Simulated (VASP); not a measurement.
NiSb, 2 atoms in the cell. The cell holds a cluster in a box, 2 atoms: a = 11.000 Å, b = 11.000 Å, c = 11.000 Å, α = 90.00°, β = 90.00°, γ = 90.00°. 

| Quantity | Value |
| --- | --- |
| Program | VASP 6.6.1 |
| Task | single point |
| Functional | PBE |
| Potentials or basis | VASP PAW PBE potentials, release 64 (Ni, Sb) |
| Cutoff | 520 eV |
| k mesh | 1 × 1 × 1 |
| Occupations | fermi-dirac, width 0.1 eV |
| Spin | collinear spin, ferrimagnetic start |
| Starting moments | [2.0, -1.0] μB |
| Dipole correction | no |
| Further INCAR settings | ALGO = Normal; EDIFF = 1e-06; NBANDS = 18 |

Potentials or basis: VASP PAW PBE potentials, release 64 (Ni, Sb).

The run is started by

```sh
$ cat potpaw_PBE.64/Ni/POTCAR potpaw_PBE.64/Sb/POTCAR > POTCAR
$ mpirun -np 1 vasp_gam > vasp.out
```

Hardware: 1 thread of Intel Xeon 8481C, on a shared host.

Question: Estimate the wall time of this run.

Answer: Run time: 6.3 min on 1 thread of Intel Xeon 8481C (shared host), peak memory 1.4 GiB. Counts: scf iterations 38, k points 1.
